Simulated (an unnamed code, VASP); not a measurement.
# Al3GaN4 in VASP and in the unnamed code

INCAR

```
ALGO = Normal
EDIFF = 1E-6
ENCUT = 600
GGA = PE
GGA_COMPAT = F
ISIF = 2
ISMEAR = -1
LASPH = T
LCHARG = F
LREAL = F
LWAVE = F
NBANDS = 31
NELM = 120
PREC = Accurate
SIGMA = 0.02
```

Contents of KPOINTS:

```
k-points
0
Gamma
  8 4 6
```

POSCAR

```
Al3GaN4
1.0
    3.1131372949      0.0000000000      0.0000000000
    0.0000000000      6.2264767535      0.0000000000
    0.0000000000      0.0000000000      4.3985698813
Al N Ga
3 4 1
Direct
    0.0000000000      0.7527590376      0.0000090053
    0.5000000000      0.0000000000      0.5004135365
    0.0000000000      0.2472409624      0.0000090053
    0.5000000000      0.7564549778      0.2444475813
    0.0000000000      0.0000000000      0.7474504926
    0.5000000000      0.2435450222      0.2444475813
    0.0000000000      0.5000000000      0.7636897920
    0.5000000000      0.5000000000      0.4995330056
```

Input for the unnamed code:

```yaml
crystal:
  lattice:
    - [3.1131372949, 0.0, 0.0]
    - [0.0, 6.2264767535, 0.0]
    - [0.0, 0.0, 4.3985698813]
  atoms:
    - { symbol: Al, position: [0.0, 0.7527590376, 9.0053e-06] }
    - { symbol: "N", position: [0.5, 0.7564549778, 0.2444475813] }
    - { symbol: Al, position: [0.5, 0.0, 0.5004135365] }
    - { symbol: "N", position: [0.0, 0.0, 0.7474504926] }
    - { symbol: Al, position: [0.0, 0.2472409624, 9.0053e-06] }
    - { symbol: "N", position: [0.5, 0.2435450222, 0.2444475813] }
    - { symbol: Ga, position: [0.5, 0.5, 0.4995330056] }
    - { symbol: "N", position: [0.0, 0.5, 0.763689792] }
kpoints:
  mp_grid: { grid: [8, 4, 6] }
  band_path:
    path:
      - [[0.0, 0.0, 0.0], [0.5, 9.446086763598e-19, 1.332324527442e-18], [0.5, 0.5, 1.332324527442e-18], [1.198262448069e-35, 0.5, -5.462353427841e-34], [0.0, 0.0, 0.0], [9.196206835168e-36, -1.000453992022e-49, 0.5], [0.5, 9.446086763598e-19, 0.5], [0.5, 0.5, 0.5], [7.050046097475e-35, 0.5, 0.5], [9.196206835168e-36, -1.000453992022e-49, 0.5]]
      - [[0.5, 9.446086763598e-19, 1.332324527442e-18], [0.5, 9.446086763598e-19, 0.5]]
      - [[1.198262448069e-35, 0.5, -5.462353427841e-34], [7.050046097475e-35, 0.5, 0.5]]
      - [[0.5, 0.5, 1.332324527442e-18], [0.5, 0.5, 0.5]]
    npoints: 10
hamiltonian:
  xc: pbe
scf:
  occupations: { method: fermi_dirac, width: 0.02 }
  n_extra_bands: 6
output:
  forces: true
  stress: true
  eigenvalues: true
  write_density: true
  write_potential: true
  elf: true
  volumetric_format: npy
```

Alike in both runs: task single point; functional PBE; k mesh 8 × 4 × 6; occupations fermi-dirac, width 0.02 eV; no spin polarisation.

|  | VASP | unnamed code |
| --- | --- | --- |
| version | VASP 6.6.1 | unnamed code |
| potentials or method | VASP PAW PBE potentials, release 64 (Al, N, Ga_d) | plane waves, PAW |
| plane-wave cutoff (eV) | 600 | 420 |
| valence electrons in the cell | 42 | 42 |

```tsv
	VASP	unnamed code	unnamed code less VASP
gap on the k mesh at the Fermi level (eV)	3.23	3.23	+0.005
pressure (GPa)	4.7	5.0	+0.32
rms of the force components (eV/Å)	0.035	0.029	-0.0059
```

Run times:

- unnamed code: 8.3 s of wall time on 4 threads of an Arm Neoverse V2, started by `dft run input.yaml --threads 4 --pin off --max-ram 6451MiB --backend cpu --events-out ev --progress --plain --runs-dir out`.

Each time is that of a single run on a shared host, so it is rough. A run may also have computed things that aren't shown. The unnamed code was a development build. These times show the scale of the cost.
